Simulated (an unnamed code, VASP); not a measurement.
## One calculation of Li, two programs

POSCAR

```
Li
1.0
   -1.5546540000      1.5546540000      1.2800250000
    1.5546540000     -1.5546540000      1.2800250000
    1.5546540000      1.5546540000     -1.2800250000
Li
1
Direct
    0.0000000000      0.0000000000      0.0000000000
```

The input INCAR.step1:

```
ALGO = Normal
EDIFF = 1E-4
ENCUT = 600
GGA = PE
ISMEAR = -1
LASPH = T
LCHARG = F
LREAL = F
LWAVE = T
NELM = 60
PREC = Accurate
SIGMA = 0.0104
```

Contents of INCAR.step2:

```
ALGO = Normal
EDIFF = 1E-6
EDIFFG = -0.01
ENCUT = 600
IBRION = 2
ISIF = 3
ISMEAR = -1
ISTART = 1
LASPH = T
LCHARG = F
LMIXTAU = T
LREAL = F
LWAVE = F
METAGGA = R2SCAN
NELM = 60
NSW = 60
PREC = Accurate
SIGMA = 0.0104
```

Contents of KPOINTS:

```
k-points
0
Gamma
  9 9 9
```

Input for the unnamed code:

```yaml
crystal:
  lattice:
    - [-1.554654, 1.554654, 1.280025]
    - [1.554654, -1.554654, 1.280025]
    - [1.554654, 1.554654, -1.280025]
  atoms:
    - { symbol: Li, position: [0.0, 0.0, 0.0] }
  symmetry: { tolerance: 0.0003 }
kpoints:
  mp_grid: { grid: [9, 9, 9], shift: [0, 0, 0] }
magnetization:
  spin_polarized: false
scf:
  occupations: { method: fermi_dirac, width: 0.0104 }
hamiltonian:
  pseudopotentials: { kind: paw }
  xc: r2scan
basis:
  ecutwfc: 500
output:
  forces: true
  stress: true
  eigenvalues: true
  write_density: true
  write_potential: true
  elf: true
  volumetric_format: npy
relax:
  max_steps: 40
  cell: {}
```

Alike in both runs: task relaxation of cell and atoms; functional r2SCAN; k mesh 9 × 9 × 9; occupations fermi-dirac, width 0.0104 eV; no spin polarisation.

|  | VASP | unnamed code |
| --- | --- | --- |
| version | VASP 6.6.1 | unnamed code |
| potentials or method | VASP PAW PBE potentials, release 64 (Li_sv), cutoff 600 eV | PAW plane waves |
| valence electrons in the cell | 3 | 3 |

```csv
,VASP,unnamed code,unnamed code less VASP
"gap on the k mesh at the Fermi level, each at its own relaxed structure (eV)",none,none,-
relaxed volume (Å³/atom),18.80,20.83,+2.026
relaxed cell length with the largest relative difference (Å),2.919,3.017,+0.0984
```

VASP's potentials were made for PBE, not for r2SCAN. A gap of «none» marks a metal or a gap that the smearing closes. One of these differences is far larger than is usual between the two programs; its cause wasn't traced.

Noted on VASP's run: the cutoff is short for stress, so the pressure is rough; the volume moved by over 15 %.
